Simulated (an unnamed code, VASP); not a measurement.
## PF2 in VASP and in the unnamed code

```
P F
1.0
     0.00000    3.19235    3.19235
     3.19235    0.00000    3.19235
     3.19235    3.19235    0.00000
P F
2 4
Direct
  0.50000 0.50000 0.50000
  0.75000 0.75000 0.75000
  0.12500 0.12500 0.12500
  0.62500 0.12500 0.12500
  0.12500 0.12500 0.62500
  0.12500 0.62500 0.12500
```

Change from the starting cell: species swapped into the YbNi2 type (Fd-3m, No. 227).

Alike in both runs: task relaxation of cell and atoms; functional PBE; dispersion D3(BJ); k mesh 6 × 6 × 6; occupations gaussian, width 0.1 eV; collinear spin.

```csv
,VASP,unnamed code
version,VASP 6.6.1,unnamed code
potentials or method,"VASP PAW PBE potentials, release 64 (P, F)","scalar-relativistic, plane waves, PAW"
plane-wave cutoff (eV),600,420
valence electrons in the cell,38,38
```

```tsv
	VASP	unnamed code	unnamed code less VASP
gap on the k mesh at the Fermi level, each at its own relaxed structure (eV)	none	none	-
net moment per atom (μB)	0.16	0.16	-0.002
size of the moment on the site where the two differ most (μB)	0.24	0.25	+0.013
relaxed volume (Å³/atom)	10.84	10.84	0.000
relaxed length of the cell vector where the two differ most in proportion (Å)	4.515	4.515	0.0000
```

Site moments also hang on the region over which each program counts them. A gap of «none» marks a metal or a gap that the smearing closes.

Noted on VASP's run: the relaxation stopped at its first step, so nothing moved.

Cost of the runs:

|  | VASP | unnamed code |
| --- | --- | --- |
| wall time | not given | 11 s |
| run on | 1 core | 1 thread |
| processor | Intel Xeon 6975P-C (Granite Rapids) | Intel Xeon at 2.7 GHz |
| launch command | `mpirun -np 1 vasp_std > vasp.out` | `dft run input.yaml --threads 1 --pin off --max-ram 2560MiB --backend cpu --events-out ev --progress --plain --runs-dir out` |

Each run was timed once on a host shared with other jobs, which can slow it. The unnamed code's time covers its whole relaxation, of 2 steps. The unnamed code was a development build.
